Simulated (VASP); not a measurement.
A run of VASP 6.6.1:

The input POSCAR:

```
B
1.0
    2.3461100000      0.0000000000      0.0000000000
    0.0000000000      2.3461100000      0.0000000000
    0.0000000000      0.0000000000      1.5857900000
B
1
Direct
    0.5000000000      0.5000000000      0.5000000000
```

Contents of INCAR.step1:

```
PREC = Accurate
ENCUT = 420
EDIFF = 1E-5
ISMEAR = -1
SIGMA = 0.05
LREAL = False
LASPH = True
NELM = 120
ALGO = Normal
ISIF = 2
LWAVE = True
LCHARG = False
NBANDS = 8
GGA = PE
GGA_COMPAT = False
```

Contents of INCAR.step2:

```
PREC = Accurate
ENCUT = 420
EDIFF = 1E-6
ISMEAR = -1
SIGMA = 0.05
LREAL = False
LASPH = True
NELM = 120
ALGO = Normal
ISIF = 2
LWAVE = False
LCHARG = False
GGA = PE
LHFCALC = True
AEXX = 0.25
PRECFOCK = Normal
NBANDS = 8
ISTART = 1
GGA_COMPAT = False
```

File KPOINTS:

```
Automatic mesh
0
Gamma
  6 6 8
```

Potentials or basis: VASP PAW PBE potentials, release 64 (B).

Run with:

```console
$ cat potpaw_PBE.64/B/POTCAR > POTCAR
$ cp INCAR.step1 INCAR
$ mpirun -np 1 vasp_std > vasp.out
$ cp INCAR.step2 INCAR
$ mpirun -np 1 vasp_std > vasp.out
```

Hardware: 1 thread of Intel Xeon 8481C, on a shared host.

How long does it take, and how much memory?

Run time: 87 s on 1 thread of Intel Xeon 8481C (shared host), peak memory 0.11 GiB. Counts: k points 50.
